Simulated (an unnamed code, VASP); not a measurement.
Zr3TiB4: VASP beside the unnamed code

```xyz
8
Lattice="3.1242 0.0000 0.0000 -1.5621 2.7056 0.0000 0.0000 0.0000 12.2888" Properties=species:S:1:pos:R:3 pbc="T T T"
Zr    0.0000    0.0000    8.9578
Zr    0.0000    0.0000    3.3310
Zr    0.0000    1.8037    6.1444
Ti    0.0000    0.0000    0.0000
B     0.0000    1.8037   10.7023
B     1.5621    0.9019   10.6968
B     0.0000    1.8037    1.5865
B     1.5621    0.9019    1.5920
```

Alike in both runs: functional PBE; k mesh 6 × 6 × 2; occupations gaussian, width 0.2 eV; no spin polarisation.

The unnamed code relaxed the structure, and its values are those at the end. VASP's run is a single point on that final structure, the one shown.

```csv
,VASP,unnamed code
version,VASP 6.6.1,unnamed code
potentials or method,"VASP PAW PBE potentials, release 64 (Zr_sv, Ti_sv, B)","scalar-relativistic, plane waves, PAW"
plane-wave cutoff (eV),520,420
valence electrons in the cell,60,60
```

```tsv
	VASP	unnamed code	unnamed code less VASP
gap on the k mesh at the Fermi level (eV)	none	none	-
pressure (GPa)	0.0	-0.1	-0.09
rms of the force components (eV/Å)	0.008	0.005	-0.0027
```

A gap of «none» marks a metal or a gap that the smearing closes.

The k mesh is coarse, so the values compare programs but aren't converged.

How long it took:

|  | VASP | unnamed code |
| --- | --- | --- |
| wall time | not given | 18 s |
| run on | 1 core | 1 thread |
| processor | Intel Xeon 6975P-C (Granite Rapids) | Intel Xeon Platinum 8488C (Sapphire Rapids) |
| launch command | `mpirun -np 1 vasp_std > vasp.out` | `dft run input.yaml --threads 1 --pin off --max-ram 2560MiB --backend cpu --events-out ev --progress --plain --runs-dir out` |

Each run was timed once on a host shared with other jobs, which can slow it. The unnamed code's time covers its whole relaxation, of 5 steps. The unnamed code was a development build. These times show the scale of the cost.
